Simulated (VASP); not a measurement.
# PbS2 (Fm-3m) in VASP: notebook

The runs below take PbS2 through single point, relaxation of cell and atoms, with r2SCAN+rVV10.

Program: VASP 6.6.1. These are calculated values, not measurements. Logs are shortened: lines on timing, memory, paths and dates and some standing lists are left out, and cuts for length are marked.

### Step 1. The cell of the first run

It takes space group Fm-3m (No. 225, cubic). Conventional cell: a = 6.688 Å, b = 6.688 Å, c = 6.688 Å, α = 90.00°, β = 90.00°, γ = 90.00°. Pb (site symmetry m-3m) has 8 S at 2.90 Å within 3.8 Å. Within 3.8 Å of S (site symmetry -43m) lie 4 Pb at 2.90 Å and 6 S at 3.34 Å.

### Step 2. Single point, r2SCAN+rVV10

POSCAR

```
PbS2
1.0
    0.0000000000      3.3438561287      3.3438561287
    3.3438561287      0.0000000000      3.3438561287
    3.3438561287      3.3438561287      0.0000000000
Pb S
1 2
Direct
    0.0000000000      0.0000000000      0.0000000000
    0.7500000000      0.7500000000      0.7500000000
    0.2500000000      0.2500000000      0.2500000000
```

INCAR.step1

```
PREC     = Accurate       # precision mode
ENCUT    = 520            # plane-wave cutoff, eV
ISMEAR   = -1             # smearing method
SIGMA    = 0.03           # smearing width, eV
LREAL    = F              # projectors in reciprocal space
LASPH    = T              # aspherical terms in the spheres
NELM     = 80             # most SCF steps
NBANDS   = 20             # bands
GGA      = PE             # functional
ALGO     = Normal         # electronic algorithm
EDIFF    = 1E-4           # SCF threshold, eV
LWAVE    = T              # write WAVECAR
LCHARG   = F              # write CHGCAR
```

INCAR.step2

```
PREC     = Accurate       # precision mode
ENCUT    = 520            # plane-wave cutoff, eV
EDIFF    = 1E-6           # SCF threshold, eV
ISMEAR   = -1             # smearing method
SIGMA    = 0.03           # smearing width, eV
LREAL    = F              # projectors in reciprocal space
LASPH    = T              # aspherical terms in the spheres
NELM     = 80             # most SCF steps
ALGO     = Normal         # electronic algorithm
ISIF     = 2              # what is computed and relaxed
LWAVE    = F              # write WAVECAR
LCHARG   = F              # write CHGCAR
METAGGA  = R2SCAN         # meta-GGA
LMIXTAU  = T            
LUSE_VDW = T            
IVDW_NL  = 2            
BPARAM   = 11.95        
CPARAM   = 0.0093       
NBANDS   = 20             # bands
ISTART   = 1
```

KPOINTS

```
regular mesh
0
Gamma
  6 6 6
```

Potentials or basis: VASP PAW PBE potentials, release 64 (Pb_d, S).

Run with:

```sh
$ cat potpaw_PBE.64/Pb_d/POTCAR potpaw_PBE.64/S/POTCAR > POTCAR
$ cp INCAR.step1 INCAR
$ mpirun -np 1 vasp_std > vasp.out
$ cp INCAR.step2 INCAR
$ mpirun -np 1 vasp_std > vasp.out
```

OUTCAR:

```text
PREC = Accurate
   ENCUT = 520
   EDIFF = 1E-6
   ISMEAR = -1
   LREAL = F
   LASPH = T
   NELM = 80
   ISIF = 2
   METAGGA = R2SCAN
   IVDW_NL = 2
   BPARAM = 11.95
   ISTART = 1

 ion  position               nearest neighbor table
   1  0.000  0.000  0.000-   2 2.90   2 2.90   2 2.90   2 2.90   3 2.90   3 2.90   3 2.90   3 2.90

   2  0.750  0.750  0.750-   1 2.90   1 2.90   1 2.90   1 2.90
   3  0.250  0.250  0.250-   1 2.90   1 2.90   1 2.90   1 2.90

  LATTYP: Found a face centered cubic cell.
 ALAT       =     6.6877122574

  Lattice vectors:

 A1 = (   0.0000000000,   3.3438561287,   3.3438561287)
 A2 = (   3.3438561287,   0.0000000000,   3.3438561287)
 A3 = (   3.3438561287,   3.3438561287,   0.0000000000)

Analysis of symmetry for initial positions (statically):
=====================================================================
 Subroutine PRICEL returns:
 Original cell was already a primitive cell.

 Routine SETGRP: Setting up the symmetry group for a
 face centered cubic supercell.

 Subroutine GETGRP returns: Found 48 space group operations
 (whereof 48 operations were pure point group operations)
 out of a pool of 48 trial point group operations.

The static configuration has the point symmetry O_h .

Analysis of symmetry for dynamics (positions and initial velocities):
=====================================================================
 Subroutine PRICEL returns:
 Original cell was already a primitive cell.

 Routine SETGRP: Setting up the symmetry group for a
 face centered cubic supercell.

 Subroutine GETGRP returns: Found 48 space group operations
 (whereof 48 operations were pure point group operations)
 out of a pool of 48 trial point group operations.

The dynamic configuration has the point symmetry O_h .

 Subroutine INISYM returns: Found 48 space group operations
 (whereof 48 operations are pure point group operations),
 and found     1 'primitive' translations

----------------------------------------------------------------------------------------

                                     Primitive cell

  volume of cell :      74.7778

  direct lattice vectors                    reciprocal lattice vectors
     0.000000000  3.343856129  3.343856129    -0.149527964  0.149527964  0.149527964
[... 74 lines left out ...]
   LNONCOLLINEAR =      F non collinear calculations
   LSORBIT =      F    spin-orbit coupling
   LASPH  =      T    aspherical Exc in radial PAW
   ENCUT  =  520.0 eV  38.22 Ry    6.18 a.u.   8.79  8.79  8.79*2*pi/ulx,y,z
   NELM   =     80;   NELMIN=  2; NELMDL=  0     # of ELM steps
   EDIFF  = 0.1E-05   stopping-criterion for ELM
   LREAL  =      F    real-space projection
   EDIFFG = 0.1E-04   stopping-criterion for IOM
   NSW    =      0    number of steps for IOM
   IBRION =     -1    ionic relax: 0-MD 1-quasi-New 2-CG
   NFREE  =      0    steps in history (QN), initial steepest desc. (CG)
   ISIF   =      2    stress and relaxation
   ISYM   =      2    0-nonsym 1-usesym 2-fastsym
   POTIM  = 0.5000    time-step for ionic-motion
   TEBEG  =    0.0;   TEEND  =   0.0 temperature during run
   PSTRESS=    0.0 pullay stress
   NELECT =      26.0000    total number of electrons
   NUPDOWN=      -1.0000    fix difference up-down
   EMIN   =  10.00;   EMAX   =-10.00  energy-range for DOS
   EFERMI =   0.00;   METHOD = LEGACY
   ISMEAR =    -1;   SIGMA  =   0.03  broadening in eV -4-tet -1-fermi 0-gaus
   EFERMI_NEDOS =   21; number of points for ismear=-14 and -15
   IALGO  =     38    algorithm
   IMIX   =      4    mixing-type and parameters
     AMIX     =   0.40;   BMIX     =  1.00
     AMIX_MAG =   1.60;   BMIX_MAG =  1.00
  volume/ion in A,a.u.               =      24.93       168.21
  Fermi-wavevector in a.u.,A,eV,Ry     =   1.151176  2.175407 18.030522  1.325206
  Thomas-Fermi vector in A             =   2.287835
   LORBIT       =      0    0 simple, 1 ext, 2 COOP (PROOUT), +10 PAW based schemes
   METAGGA = R2SCAN    functional components
   LHFCALC =     F    Hartree Fock is set to
   AEXX    =    0.0000 exact exchange contribution
   IVDW_NL    =     2    kernel type
   BPARAM     =11.9500
   IVDW    =     0    specifies the selected vdW correction
   LEPSILON=     F    determine dielectric tensor
   LRPA    =     F    only Hartree local field effects (RPA)
 non-spin polarized calculation
  energy-cutoff  :      520.00
  volume of cell :       74.78
 maximum number of plane-waves:      2044
   NGX = 17   NGY = 17   NGZ = 17

 number of electron      25.9999999 magnetization

 Free energy of the ion-electron system (eV)
  ---------------------------------------------------
  ext. energy  EPLUGINS =         0.00000000
  ---------------------------------------------------
  free energy    TOTEN  =       -70.85722322 eV

  energy without entropy =      -70.84150506  energy(sigma->0) =      -70.84936414

 E-fermi :   4.1202     XC(G=0): -10.0916

 val. band max:        4.1026203862   @ k =  -0.3333   0.3333   0.0000
 cond. band min:       4.1576230206   @ k =   0.5000   0.3333   0.1667
 fundamental gap:      0.0550026344
 Fermi energy:         4.1202447208

 k-point     1 :       0.0000    0.0000    0.0000
  band No.  band energies     occupation
      1     -12.6030      2.00000
      2     -12.6030      2.00000
      3     -12.6030      2.00000
      4     -12.5363      2.00000
      5     -12.5363      2.00000
      6      -9.9235      2.00000
[... 357 lines left out ...]
     19      13.7585      0.00000
     20      14.2097      0.00000

------------------------ aborting loop because EDIFF is reached ----------------------------------------

  FORCE on cell =-STRESS in cart. coord.  units (eV):
  Direction    XX          YY          ZZ          XY          YZ          ZX
  --------------------------------------------------------------------------------------
  -------------------------------------------------------------------------------------
  Total        0.0693275      0.0693275      0.0693275      0.0000000      0.0000000      0.0000000
  in kB        1.4854008      1.4854008      1.4854008      0.0000000      0.0000000      0.0000000
  external PRESSURE =       1.4854008 kB  Pullay stress =       0.0000000 kB

 VOLUME and BASIS-vectors are now :
 -----------------------------------------------------------------------------
  energy-cutoff  :      520.00
  volume of cell :       74.78
      direct lattice vectors                 reciprocal lattice vectors
     0.000000000  3.343856129  3.343856129    -0.149527964  0.149527964  0.149527964
     3.343856129  0.000000000  3.343856129     0.149527964 -0.149527964  0.149527964
     3.343856129  3.343856129  0.000000000     0.149527964  0.149527964 -0.149527964

 POSITION                                       TOTAL-FORCE (eV/Angst)
 -----------------------------------------------------------------------------------
      0.00000      0.00000      0.00000         0.000000     -0.000000      0.000000
      5.01578      5.01578      5.01578        -0.000000     -0.000000      0.000000
      1.67193      1.67193      1.67193         0.000000      0.000000     -0.000000
 -----------------------------------------------------------------------------------
    total drift:                               -0.000000      0.000000      0.000000

  FREE ENERGIE OF THE ION-ELECTRON SYSTEM (eV)
  ---------------------------------------------------
  free  energy   TOTEN  =       -70.8572232185 eV

  energy  without entropy=      -70.8415050599  energy(sigma->0) =      -70.84936414
```

OUTCAR.step1:

```text
PREC = Accurate
   ENCUT = 520
   ISMEAR = -1
   LREAL = F
   LASPH = T
[... 581 lines left out ...]
      0.00000      0.00000      0.00000         0.000000      0.000000     -0.000000
      5.01578      5.01578      5.01578         0.000000      0.000000      0.000000
      1.67193      1.67193      1.67193        -0.000000     -0.000000     -0.000000
 -----------------------------------------------------------------------------------
    total drift:                               -0.000000      0.000000      0.000000

  FREE ENERGIE OF THE ION-ELECTRON SYSTEM (eV)
  ---------------------------------------------------
  free  energy   TOTEN  =       -10.8859077324 eV

  energy  without entropy=      -10.8699894008  energy(sigma->0) =      -10.87794857
```

OSZICAR.step1:

```text
N       E                     dE             d eps       ncg     rms          rms(c)
DAV:   1     0.225972981766E+03    0.22597E+03   -0.12190E+04   640   0.131E+03
DAV:   2     0.105971915023E+02   -0.21538E+03   -0.20738E+03   676   0.335E+02
DAV:   3    -0.103858123490E+02   -0.20983E+02   -0.20524E+02   852   0.110E+02
DAV:   4    -0.111659422570E+02   -0.78013E+00   -0.77484E+00   740   0.212E+01
DAV:   5    -0.112001660367E+02   -0.34224E-01   -0.34218E-01   944   0.485E+00    0.598E+00
DAV:   6    -0.108783423351E+02    0.32182E+00   -0.10611E+00   996   0.942E+00    0.391E+00
DAV:   7    -0.108822440007E+02   -0.39017E-02   -0.87018E-02   716   0.179E+00    0.197E+00
DAV:   8    -0.108854186610E+02   -0.31747E-02   -0.89554E-03   720   0.125E+00    0.104E-01
DAV:   9    -0.108856170497E+02   -0.19839E-03   -0.74261E-04   796   0.374E-01    0.568E-02
DAV:  10    -0.108858568523E+02   -0.23980E-03   -0.23247E-04   676   0.116E-01    0.176E-02
DAV:  11    -0.108859077324E+02   -0.50880E-04   -0.82543E-05   552   0.976E-02
   1 F= -.10885908E+02 E0= -.10877949E+02  d E =-.159183E-01
```

Wall time 2.1 min (1 thread of AMD EPYC 7R13 (Zen 3), shared host); peak memory 0.37 GiB.

Results:

| Quantity | Value |
| --- | --- |
| Free energy | -70.8572 eV |
| Pressure | 0.1 GPa |
| Band gap on the k mesh | zero (bands 13 and 14 overlap by 1.37 eV) |

Levels at points of the mesh, in eV from the Fermi level:
| k point | band 11 | band 12 | band 13 | band 14 | band 15 | band 16 |
| --- | --- | --- | --- | --- | --- | --- |
| (0.00, 0.00, 0.00) | -2.35 | -1.13 | -1.13 | -1.13 | 3.02 | 3.02 |
| (0.50, 0.00, 0.00) | -2.59 | -1.64 | -1.64 | 0.88 | 5.29 | 5.29 |
| (0.50, 0.50, 0.00) | -1.01 | 0.20 | 0.20 | 0.46 | 4.17 | 6.85 |

Caveat: the PAW data sets were made with another functional, which shifts forces and pressure a little; spin-orbit coupling is left out, which moves the levels of the heavy elements.

### Step 3. Relaxation of cell and atoms, r2SCAN+rVV10

This run uses another cell than the first one, of 24.58 Å³/atom.

POSCAR

```
PbS2
1.0
    0.0000000000      3.3282497639      3.3282497639
    3.3282497639      0.0000000000      3.3282497639
    3.3282497639      3.3282497639      0.0000000000
Pb S
1 2
Direct
    0.0000000000      0.0000000000      0.0000000000
    0.7500000000      0.7500000000      0.7500000000
    0.2500000000      0.2500000000      0.2500000000
```

INCAR.step1

```
PREC = Accurate
ENCUT = 600
ISMEAR = -1
SIGMA = 0.03
LREAL = F
LASPH = T
NELM = 80
GGA = PE
ALGO = Normal
EDIFF = 1E-4
LWAVE = T
LCHARG = F
```

INCAR.step2

```
PREC = Accurate
ENCUT = 600
EDIFF = 1E-7
ISMEAR = -1
SIGMA = 0.03
LREAL = F
LASPH = T
NELM = 80
ALGO = Normal
ISIF = 3
LWAVE = F
LCHARG = F
METAGGA = R2SCAN
LMIXTAU = T
LUSE_VDW = T
IVDW_NL = 2
BPARAM = 11.95
CPARAM = 0.0093
IBRION = 2
NSW = 100
EDIFFG = -0.01
ISTART = 1
```

KPOINTS

```
Automatic mesh
0
Gamma
  6 6 6
```

Potentials or basis: VASP PAW PBE potentials, release 64 (Pb_d, S).

Run with:

```sh
$ cat potpaw_PBE.64/Pb_d/POTCAR potpaw_PBE.64/S/POTCAR > POTCAR
$ cp INCAR.step1 INCAR
$ mpirun -np 1 vasp_std > vasp.out
$ cp INCAR.step2 INCAR
$ mpirun -np 1 vasp_std > vasp.out
```

Wall time 9 min (1 thread of AMD EPYC 7R13 (Zen 3), shared host); peak memory 0.48 GiB.

The run converged. Its results:

```yaml
Free_energy: -70.8578 eV
Relaxed_volume: 25.02 Å³/atom
Relaxed_cell: a = 4.735 Å, b = 4.735 Å, c = 4.735 Å, α = 60.00°, β = 60.00°, γ = 60.00°
Space_group_after_relaxing_to_0.1_Å: Fm-3m (No. 225)
Energy_gained_by_relaxing: 1.2 meV/atom
Ionic_steps: 3
Pressure_after_relaxing: 0.0 GPa
Band_gap_on_the_k_mesh: zero (bands 13 and 14 overlap by 1.36 eV)
```

The path:
| step | energy change (eV) | largest force (eV/Å) | pressure (GPa) | volume (Å³) |
| --- | --- | --- | --- | --- |
| 1 | 0.0000 | 0.0000 | 0.92 | 73.74 |
| 2 | -0.0037 | 0.0000 | -0.12 | 75.25 |
| 3 | -0.0037 | 0.0000 | 0.00 | 75.06 |

Final structure:
```xyz
3
Lattice="0.0000 3.3481 3.3481 3.3481 0.0000 3.3481 3.3481 3.3481 0.0000" Properties=species:S:1:pos:R:3 pbc="T T T"
Pb    0.0000    0.0000    0.0000
S     5.0222    5.0222    5.0222
S     1.6741    1.6741    1.6741
```

Levels at points of the mesh, in eV from the Fermi level:
| k point | band 10 | band 11 | band 12 | band 13 | band 14 | band 15 | band 16 | band 17 |
| --- | --- | --- | --- | --- | --- | --- | --- | --- |
| (0.00, 0.00, 0.00) | -2.34 | -2.34 | -1.12 | -1.12 | -1.12 | 3.03 | 3.03 | 3.03 |
| (0.50, 0.00, 0.00) | -2.74 | -2.57 | -1.63 | -1.63 | 0.87 | 5.29 | 5.29 | 6.52 |
| (0.50, 0.50, 0.00) | -4.17 | -1.01 | 0.20 | 0.20 | 0.46 | 4.16 | 6.83 | 6.83 |

Caveat: the PAW data sets were made with another functional, which shifts forces and pressure a little; spin-orbit coupling is left out, which moves the levels of the heavy elements.

The gap in the log of VASP goes by the Fermi energy; the results here count the filled bands.